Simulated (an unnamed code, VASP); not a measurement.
## One calculation of NbP, two programs

The input INCAR:

```
SYSTEM = NbP
PREC = Accurate ; ENCUT = 520
EDIFF = 1E-7 ; ISMEAR = 0
SIGMA = 0.05 ; LREAL = .False.
LASPH = .True. ; NELM = 60
ALGO = Normal ; ISIF = 2
LWAVE = .False. ; LCHARG = .False.
GGA = PE ; NBANDS = 26
```

File KPOINTS:

```
regular mesh
0
Gamma
  14 14 14
  0 0 0
```

File POSCAR:

```
NbP
1.0
   -1.6625000000      1.6625000000      5.6900000000
    1.6625000000     -1.6625000000      5.6900000000
    1.6625000000      1.6625000000     -5.6900000000
Nb P
2 2
Direct
    0.0000000000      0.0000000000      0.0000000000
    0.7500000000      0.2500000000      0.5000000000
    0.5000000000      0.5000000000      0.0000000000
    0.2500000000      0.7500000000      0.5000000000
```

Input for the unnamed code:

```yaml
crystal:
  lattice:
    - [-1.6625, 1.6625, 5.69]
    - [1.6625, -1.6625, 5.69]
    - [1.6625, 1.6625, -5.69]
  atoms:
    - { symbol: Nb, position: [0.0, 0.0, 0.0] }
    - { symbol: Nb, position: [0.75, 0.25, 0.5] }
    - { symbol: P, position: [0.5, 0.5, 0.0] }
    - { symbol: P, position: [0.25, 0.75, 0.5] }
basis:
  ecutwfc: 420
  fft_grid_basis: typed
kpoints:
  mp_grid: { grid: [14, 14, 14] }
hamiltonian:
  xc: pbe
scf:
  occupations: { method: gaussian, width: 0.05 }
output:
  forces: true
  stress: true
  eigenvalues: true
  bader: true
  write_density: true
  volumetric_format: npy
  elf: true
```

Alike in both runs: task single point; functional PBE; k mesh 14 × 14 × 14; occupations gaussian, width 0.05 eV; no spin polarisation.

```csv
,VASP,unnamed code
version,VASP 6.6.1,unnamed code
potentials or method,"VASP PAW PBE potentials, release 64 (Nb_sv, P)","scalar-relativistic, plane waves, PAW"
plane-wave cutoff (eV),520,420
valence electrons in the cell,36,36
```

The unnamed code gave:

- gap on the k mesh at the Fermi level (eV): none
- pressure (GPa): 19.2
- traceless stress, the component that is largest in VASP (GPa): -30.34

Which values does VASP return?

gap on the k mesh at the Fermi level (eV): none; pressure (GPa): 18.7; traceless stress, the component that is largest in VASP (GPa): -30.05.

A gap of «none» marks a metal or a gap that the smearing closes. The functional is the same, so the differences come from potentials, cutoffs and numerics.

Time and hardware:

|  | unnamed code | VASP |
| --- | --- | --- |
| wall time | 39 s | not given |
| run on | 1 thread | 1 core |
| processor | Intel Xeon 6975P-C (Granite Rapids) | Intel Xeon Platinum 8488C (Sapphire Rapids) |
| launch command | `dft run input.yaml --threads 1 --pin off --max-ram 2560MiB --backend cpu --events-out ev --progress --plain --runs-dir out` | `mpirun -np 1 vasp_std > vasp.out` |

Each time is that of a single run on a host shared with other jobs, which can slow it. A run may also have computed things that aren't shown. The unnamed code was a development build. These times show the scale of the cost.
